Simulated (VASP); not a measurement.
# As in VASP: single point with PBEsol+D3(BJ)

Aim: the single point of As with PBEsol+D3(BJ).

Program: VASP 6.6.1. These are calculated values, not measurements. Logs are shortened: lines on timing, memory, paths and dates and some standing lists are left out, and cuts for length are marked.

### 1 The cell of the first run

The cell holds a slab with vacuum, 2 atoms: a = 3.519 Å, b = 3.519 Å, c = 23.240 Å, α = 90.00°, β = 90.00°, γ = 120.00°.

### 2 Single point, PBEsol+D3(BJ)

INCAR reads:

```
SYSTEM = As
PREC     = Accurate       ! precision mode
ENCUT    = 400            ! plane-wave cutoff, eV
EDIFF    = 1E-6           ! SCF threshold, eV
ISMEAR   = 0              ! smearing method
SIGMA    = 0.04           ! smearing width, eV
LREAL    = .FALSE.        ! projectors in reciprocal space
LASPH    = .TRUE.         ! aspherical terms in the spheres
NELM     = 120            ! most SCF steps
ALGO     = Normal         ! electronic algorithm
ISIF     = 2              ! what is computed and relaxed
LWAVE    = .FALSE.        ! write WAVECAR
LCHARG   = .FALSE.        ! write CHGCAR
LDIPOL   = .TRUE.       
IDIPOL   = 3            
DIPOL    = 0.5 0.5 0.639
GGA      = PS             ! functional
IVDW     = 12             ! dispersion correction
NBANDS   = 12             ! bands
GGA_COMPAT= .FALSE.      
NELMDL   = -8
```

KPOINTS reads:

```
Automatic mesh
0
G
  12 12 1
  0 0 0
```

POSCAR reads:

```
As
1.0
    3.5185785170      0.0000000000      0.0000000000
   -1.7592892585      3.0471783809      0.0000000000
    0.0000000000      0.0000000000     23.2400000000
As
2
Direct
    0.3333333333      0.6666666667      0.6085046740
    0.6666666667      0.3333333333      0.6686645352
```

Potentials or basis: VASP PAW PBE potentials, release 64 (As).

The run is started by

```
> cat potpaw_PBE.64/As/POTCAR > POTCAR
> mpirun -np 1 vasp_std > vasp.out
```

OUTCAR:

```text
SYSTEM = As
   PREC = Accurate
   ENCUT = 400
   EDIFF = 1E-6
   ISMEAR = 0
   LREAL = .FALSE.
   LASPH = .TRUE.
   NELM = 120
   ISIF = 2
   GGA = PS
   IVDW = 12
   NELMDL = -8
 IVDW          = 12

 ion  position               nearest neighbor table
   1  0.333  0.667  0.609-   2 2.47   2 2.47   2 2.47
   2  0.667  0.333  0.669-   1 2.47   1 2.47   1 2.47

  LATTYP: Found a hexagonal cell.
 ALAT       =     3.5185785170
 C/A-ratio  =     6.6049400028

  Lattice vectors:

 A1 = (   3.5185785170,   0.0000000000,   0.0000000000)
 A2 = (  -1.7592892585,   3.0471783809,   0.0000000000)
 A3 = (   0.0000000000,   0.0000000000,  23.2400000000)

Analysis of symmetry for initial positions (statically):
=====================================================================
 Subroutine PRICEL returns:
 Original cell was already a primitive cell.

 Routine SETGRP: Setting up the symmetry group for a
 hexagonal supercell.

 Subroutine GETGRP returns: Found 12 space group operations
 (whereof  6 operations were pure point group operations)
 out of a pool of 24 trial point group operations.

The static configuration has the point symmetry C_3v.
 The point group associated with its full space group is D_3d.

Analysis of symmetry for dynamics (positions and initial velocities):
=====================================================================
 Subroutine PRICEL returns:
 Original cell was already a primitive cell.

 Routine SETGRP: Setting up the symmetry group for a
 hexagonal supercell.

 Subroutine GETGRP returns: Found 12 space group operations
 (whereof  6 operations were pure point group operations)
 out of a pool of 24 trial point group operations.

The dynamic configuration has the point symmetry C_3v.
 The point group associated with its full space group is D_3d.

 Subroutine INISYM returns: Found 12 space group operations
 (whereof  6 operations are pure point group operations),
 and found     1 'primitive' translations

----------------------------------------------------------------------------------------

                                     Primitive cell

  volume of cell :     249.1732

  direct lattice vectors                    reciprocal lattice vectors
     3.518578517  0.000000000  0.000000000     0.284205680  0.164086226  0.000000000
    -1.759289258  3.047178381  0.000000000     0.000000000  0.328172452  0.000000000
     0.000000000  0.000000000 23.240000000     0.000000000  0.000000000  0.043029260

  length of vectors
     3.518578517  3.518578517 23.240000000     0.328172452  0.328172452  0.043029260

  position of ions in fractional coordinates (direct lattice)
     0.333333333  0.666666667  0.608504674
     0.666666667  0.333333333  0.668664535

  ion indices of the primitive-cell ions
   primitive index   ion index
                 1           1
                 2           2

----------------------------------------------------------------------------------------

 KPOINTS: Automatic mesh

Automatic generation of k-mesh.
 Grid dimensions read from file:
 generate k-points for:   12   12    1

 Generating k-lattice:

  Cartesian coordinates                     Fractional coordinates (reciprocal lattice)
     0.023683807  0.013673852  0.000000000     0.083333333  0.000000000  0.000000000
     0.000000000  0.027347704  0.000000000     0.000000000  0.083333333  0.000000000
     0.000000000  0.000000000  0.043029260     0.000000000  0.000000000  1.000000000

  Length of vectors
     0.027347704  0.027347704  0.043029260

  Shift w.r.t. Gamma in fractional coordinates (k-lattice)
     0.000000000  0.000000000  0.000000000

 Subroutine IBZKPT returns following result:
 ===========================================

 Found     19 irreducible k-points:

 Following reciprocal coordinates:
            Coordinates               Weight
  0.000000  0.000000  0.000000      1.000000
  0.083333  0.000000  0.000000      6.000000
  0.166667  0.000000  0.000000      6.000000
  0.250000  0.000000  0.000000      6.000000
  0.333333 -0.000000  0.000000      6.000000
  0.416667  0.000000  0.000000      6.000000
[... 11 lines left out ...]
  0.333333  0.250000  0.000000     12.000000
  0.333333  0.333333  0.000000      2.000000
   k-points           NKPTS =     19   k-points in BZ     NKDIM =     19   number of bands    NBANDS=     12
   number of dos      NEDOS =    301   number of ions     NIONS =      2
   total plane-waves  NPLWV =  92160
   dimension x,y,z NGX =    24 NGY =   24 NGZ =  160
   dimension x,y,z NGXF=    48 NGYF=   48 NGZF=  320
   ions per type =               2
   NGX,Y,Z   is equivalent  to a cutoff of  11.34, 11.34, 11.45 a.u.
   NGXF,Y,Z  is equivalent  to a cutoff of  22.68, 22.68, 22.89 a.u.
 SYSTEM =  As
   PREC   = accura    normal or accurate (medium, high low for compatibility)
   ISTART =      0    job   : 0-new  1-cont  2-samecut
   ICHARG =      2    charge: 1-file 2-atom 10-const
   ISPIN  =      1    spin polarized calculation?
   LNONCOLLINEAR =      F non collinear calculations
   LSORBIT =      F    spin-orbit coupling
   LASPH  =      T    aspherical Exc in radial PAW
   ENCUT  =  400.0 eV  29.40 Ry    5.42 a.u.   5.74  5.74 37.90*2*pi/ulx,y,z
   NELM   =    120;   NELMIN=  2; NELMDL= -8     # of ELM steps
   EDIFF  = 0.1E-05   stopping-criterion for ELM
   LREAL  =      F    real-space projection
   EDIFFG = 0.1E-04   stopping-criterion for IOM
   NSW    =      0    number of steps for IOM
   IBRION =     -1    ionic relax: 0-MD 1-quasi-New 2-CG
   NFREE  =      0    steps in history (QN), initial steepest desc. (CG)
   ISIF   =      2    stress and relaxation
   ISYM   =      2    0-nonsym 1-usesym 2-fastsym
   POTIM  = 0.5000    time-step for ionic-motion
   TEBEG  =    0.0;   TEEND  =   0.0 temperature during run
   PSTRESS=    0.0 pullay stress
   NELECT =      10.0000    total number of electrons
   NUPDOWN=      -1.0000    fix difference up-down
   EMIN   =  10.00;   EMAX   =-10.00  energy-range for DOS
   EFERMI =   0.00;   METHOD = LEGACY
   ISMEAR =     0;   SIGMA  =   0.04  broadening in eV -4-tet -1-fermi 0-gaus
   EFERMI_NEDOS =   21; number of points for ismear=-14 and -15
   IALGO  =     38    algorithm
   IMIX   =      4    mixing-type and parameters
     AMIX     =   0.40;   BMIX     =  1.00
     AMIX_MAG =   1.60;   BMIX_MAG =  1.00
  volume/ion in A,a.u.               =     124.59       840.75
  Fermi-wavevector in a.u.,A,eV,Ry     =   0.560498  1.059188  4.274386  0.314159
  Thomas-Fermi vector in A             =   1.596398
   LORBIT       =      0    0 simple, 1 ext, 2 COOP (PROOUT), +10 PAW based schemes
   GGA     = PS    functional components
   LHFCALC =     F    Hartree Fock is set to
   AEXX    =    0.0000 exact exchange contribution
   IVDW    =    12    specifies the selected vdW correction
   LEPSILON=     F    determine dielectric tensor
   LRPA    =     F    only Hartree local field effects (RPA)
 non-spin polarized calculation
 Gauss-broadening in eV      SIGMA  =   0.04
  energy-cutoff  :      400.00
  volume of cell :      249.17
 maximum number of plane-waves:      4548
 NGX is ok and might be reduce to    24

 dipolmoment           0.000000      0.000000     -0.000000 electrons x Angstroem

 number of electron      10.0000003 magnetization

 dipolmoment           0.000000      0.000000      0.000001 electrons x Angstroem

 Free energy of the ion-electron system (eV)
  ---------------------------------------------------
  ext. energy  EPLUGINS =         0.00000000
  ---------------------------------------------------
  free energy    TOTEN  =       -10.00787656 eV

  energy without entropy =      -10.00787656  energy(sigma->0) =      -10.00787656

 E-fermi :  -3.3093     XC(G=0):  -2.2989

 val. band max:       -3.5356660382   @ k =   0.0000   0.0000   0.0000
 cond. band min:      -2.1376665760   @ k =   0.3333  -0.0000   0.0000
 fundamental gap:      1.3979994622
 Fermi energy:        -3.3093394065

 k-point     1 :       0.0000    0.0000    0.0000
  band No.  band energies     occupation
      1     -17.5945      2.00000
      2     -11.0120      2.00000
      3      -4.4488      2.00000
      4      -3.5357      2.00000
      5      -3.5357      2.00000
      6      -1.3916      0.00000
      7       0.0080      0.00000
      8       0.0080      0.00000
      9       1.2095      0.00000
     10       1.4564      0.00000
     11       1.9835      0.00000
     12       2.3570      0.00000

 k-point     2 :       0.0833    0.0000    0.0000
  band No.  band energies     occupation
      1     -17.4955      2.00000
      2     -10.9814      2.00000
      3      -4.5060      2.00000
      4      -4.3924      2.00000
      5      -3.7673      2.00000
      6      -0.8137      0.00000
      7      -0.0685      0.00000
      8       0.2401      0.00000
      9       1.3617      0.00000
     10       1.5707      0.00000
     11       2.0945      0.00000
     12       2.4754      0.00000

 k-point     3 :       0.1667    0.0000    0.0000
  band No.  band energies     occupation
      1     -17.2011      2.00000
      2     -10.9372      2.00000
      3      -5.9735      2.00000
      4      -4.2733      2.00000
      5      -4.2584      2.00000
      6      -1.3223      0.00000
      7       0.6793      0.00000
      8       0.6879      0.00000
      9       1.7199      0.00000
     10       1.9404      0.00000
     11       2.4239      0.00000
     12       2.8094      0.00000
[... 211 lines left out ...]
 k-point    18 :       0.3333    0.2500    0.0000
  band No.  band energies     occupation
      1     -14.4308      2.00000
      2     -13.1196      2.00000
      3      -8.1090      2.00000
      4      -6.3149      2.00000
      5      -5.3355      2.00000
      6      -1.6091      0.00000
      7       0.4178      0.00000
      8       1.1362      0.00000
      9       4.1805      0.00000
     10       4.7566      0.00000
     11       5.1005      0.00000
     12       5.6384      0.00000

 k-point    19 :       0.3333    0.3333    0.0000
  band No.  band energies     occupation
      1     -13.7533      2.00000
      2     -13.7533      2.00000
      3      -8.3703      2.00000
      4      -5.7974      2.00000
      5      -5.7974      2.00000
      6      -1.8879      0.00000
      7       0.9507      0.00000
      8       0.9507      0.00000
      9       4.4390      0.00000
     10       5.5543      0.00000
     11       5.5543      0.00000
     12       6.2447      0.00000

------------------------ aborting loop because EDIFF is reached ----------------------------------------

 vacuum level on the upper side and lower side of the slab       (xc-potential included)        -0.007        -0.008

 Edisp (eV)   -0.32470

 E8    (eV) :    -0.2170

  FORCE on cell =-STRESS in cart. coord.  units (eV):
  Direction    XX          YY          ZZ          XY          YZ          ZX
  --------------------------------------------------------------------------------------
  -------------------------------------------------------------------------------------
  Total       0.09598     0.09598     0.10786     0.00000     0.00000     0.00000
  in kB       0.61715     0.61715     0.69351     0.00000     0.00000     0.00000
  external pressure =        0.64 kB  Pullay stress =        0.00 kB

 VOLUME and BASIS-vectors are now :
 -----------------------------------------------------------------------------
  energy-cutoff  :      400.00
  volume of cell :      249.17
      direct lattice vectors                 reciprocal lattice vectors
     3.518578517  0.000000000  0.000000000     0.284205680  0.164086226  0.000000000
    -1.759289258  3.047178381  0.000000000     0.000000000  0.328172452  0.000000000
     0.000000000  0.000000000 23.240000000     0.000000000  0.000000000  0.043029260

 POSITION                                       TOTAL-FORCE (eV/Angst)
 -----------------------------------------------------------------------------------
     -0.00000      2.03145     14.14165        -0.000000     -0.000000     -0.083947
      1.75929      1.01573     15.53976         0.000000      0.000000      0.083947
 -----------------------------------------------------------------------------------
    total drift:                               -0.000000     -0.000000      0.000005

  FREE ENERGIE OF THE ION-ELECTRON SYSTEM (eV)
  ---------------------------------------------------
  free  energy   TOTEN  =       -10.3325785230 eV

  energy  without entropy=      -10.3325785230  energy(sigma->0) =      -10.33257852

 vacuum level on the upper side and lower side of the slab         1.672         1.672
```

Run time: 55 s. Hardware: 1 thread of Intel Xeon 8481C, shared host; peak memory 0.29 GiB.

Results:

* Free energy: -10.3326 eV
* Largest force: 0.084 eV/Å
* Band gap on the k mesh: 1.40 eV (least direct gap 2.14 eV)
* Dispersion energy per atom: -0.162 eV

Forces on the atoms (eV/Å):
```
As   0.000  0.000 -0.084
As   0.000  0.000  0.084
```

Caveat: the PAW data sets were made with another functional, which shifts forces and pressure a little.
